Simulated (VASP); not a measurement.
The system is Sr3Zn.

```xyz
4
Lattice="5.4799 0.0000 0.0000 0.0000 5.4799 0.0000 0.0000 0.0000 5.4799" Properties=species:S:1:pos:R:3 pbc="T T T"
Sr    2.7400    0.0000    2.7400
Sr    2.7400    2.7400    0.0000
Sr    0.0000    2.7400    2.7400
Zn    0.0000    0.0000    0.0000
```

Base run:

| Property | Result |
| --- | --- |
| Program | VASP 6.6.1 |
| Functional | PBEsol |
| Potentials or basis | VASP PAW PBE potentials, release 64 (Sr_sv, Zn) |
| Cutoff | 500 eV |
| k mesh | 4 × 4 × 4 |
| Occupations | fermi-dirac, width 0.1 eV |
| Spin | no spin polarisation |

Its results: band gap on the k mesh zero (bands 21 and 22 overlap by 0.50 eV); pressure -1.0 GPa.

Problem. The run is repeated on the same cell with these changes: functional from PBEsol to r2SCAN; cutoff from 500 eV to 550 eV. What comes out?

Solution. Band gap on the k mesh zero (bands 21 and 22 overlap by 0.69 eV); pressure -0.2 GPa.

Caveats: the PAW data sets were made with another functional, which shifts forces and pressure a little.

Wall times with 4 atoms in the input: PBEsol single point, 42 s on one MPI rank of Intel Xeon 8481C; r2SCAN single point, 2.3 min on one MPI rank of Intel Xeon (Emerald Rapids). Launch command: `mpirun -np 1 vasp_std > vasp.out`. Each time covers all that its run computed. The hosts were shared with other jobs.
